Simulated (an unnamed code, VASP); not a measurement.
# C: VASP beside the unnamed code

The input INCAR:

```
  ALGO = Normal
  DIPOL = 0.5 0.5 0.345
  EDIFF = 1E-6
  ENCUT = 520
  GGA = PE
  IDIPOL = 3
  ISIF = 2
  ISMEAR = 0
  IVDW = 12
  LASPH = True
  LCHARG = False
  LDIPOL = True
  LREAL = False
  LWAVE = False
  NBANDS = 16
  NELM = 100
  PREC = Accurate
  SIGMA = 0.1
```

Contents of KPOINTS:

```
k-points
0
Gamma
  15 15 1
```

The input POSCAR:

```
C
1.0
    2.4657189589      0.0000000000      0.0000000000
   -1.2328594795      2.1353752570      0.0000000000
    0.0000000000      0.0000000000     17.5000000000
C
4
Direct
    0.3333333333      0.6666666667      0.2571428571
    0.6666666667      0.3333333333      0.2571428571
    0.5000000000      1.0000000000      0.4320000000
    0.8333333333      0.6666666667      0.4320000000
```

Input for the unnamed code:

```yaml
crystal:
  lattice:
    - [2.4657189589, 0.0, 0.0]
    - [-1.2328594795, 2.135375257, 0.0]
    - [0.0, 0.0, 17.5]
  atoms:
    - { symbol: C, position: [0.3333333333, 0.6666666667, 0.2571428571] }
    - { symbol: C, position: [0.6666666667, 0.3333333333, 0.2571428571] }
    - { symbol: C, position: [0.5, 1.0, 0.432] }
    - { symbol: C, position: [0.8333333333, 0.6666666667, 0.432] }
basis:
  ecutwfc: 420
kpoints:
  mp_grid: { grid: [15, 15, 1] }
hamiltonian:
  xc: pbe
  dispersion: d3bj
scf:
  occupations: { method: gaussian, width: 0.1 }
output:
  forces: true
  eigenvalues: true
efield:
  axis: 3
  dipole_correction: true
  ramp_width: 0.04
```

Alike in both runs: task single point; functional PBE; dispersion D3(BJ); k mesh 15 × 15 × 1; occupations gaussian, width 0.1 eV; no spin polarisation.

|  | VASP | unnamed code |
| --- | --- | --- |
| version | VASP 6.6.1 | unnamed code |
| potentials or method | VASP PAW PBE potentials, release 64 (C) | scalar-relativistic, plane waves, PAW |
| plane-wave cutoff (eV) | 520 | 420 |
| valence electrons in the cell | 16 | 16 |

```csv
,VASP,unnamed code,unnamed code less VASP
gap on the k mesh at the Fermi level (eV),0.74,0.74,0.000
least direct gap on the mesh (eV),0.74,0.74,0.000
rms of the force components (eV/Å),0.087,0.087,-0.0001
```

Atom by atom the forces differ by 0.000 eV/Å (rms over components).

Run times:

- unnamed code: 5.4 s of wall time on 4 threads of an Arm Neoverse N1, started by `dft run input.yaml --threads 4 --pin off --max-ram 12288MiB --backend cpu --events-out ev --progress --plain --runs-dir out`.

Each time is that of a single run on a host shared with other jobs, which can slow it. A time includes anything else that the run computed. The unnamed code was a development build. These times show the scale of the cost.
